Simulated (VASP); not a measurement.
GeSe, 8 atoms in the cell. The structure is orthorhombic, space group Pnma (No. 62). Conventional cell: a = 11.010 Å, b = 3.804 Å, c = 4.536 Å, α = 90.00°, β = 90.00°, γ = 90.00°. Ge (site symmetry m) has 6 Se at 2.56 to 3.51 Å and 2 Ge at 3.51 Å within 3.6 Å. Se (site symmetry m) has 6 Ge at 2.56 to 3.51 Å and 8 Se at 3.71 to 3.80 Å within 3.9 Å. 

- Program: VASP 6.6.1
- Task: single point
- Functional: LDA
- Potentials or basis: VASP PAW LDA potentials, release 64 (Ge_d, Se)
- Cutoff: 500 eV
- k mesh: 2 × 6 × 6
- Occupations: gaussian, width 0.01 eV
- Spin: no spin polarisation
- Dipole correction: no
- Further INCAR settings: ALGO = Normal; EDIFF = 1e-06; NBANDS = 50

Potentials or basis: VASP PAW LDA potentials, release 64 (Ge_d, Se).

Run with:

```bash
$ cat potpaw_LDA.64/Ge_d/POTCAR potpaw_LDA.64/Se/POTCAR > POTCAR
$ mpirun -np 1 vasp_std > vasp.out
```

Hardware: 1 thread of Oxide Virtual Turin-like Processor (shared host).

Estimate the wall time of this run.

It took 4 min on 1 thread of Oxide Virtual Turin-like Processor, with other jobs on the host, peak memory 0.32 GiB. Counts: scf iterations 13, k points 32.
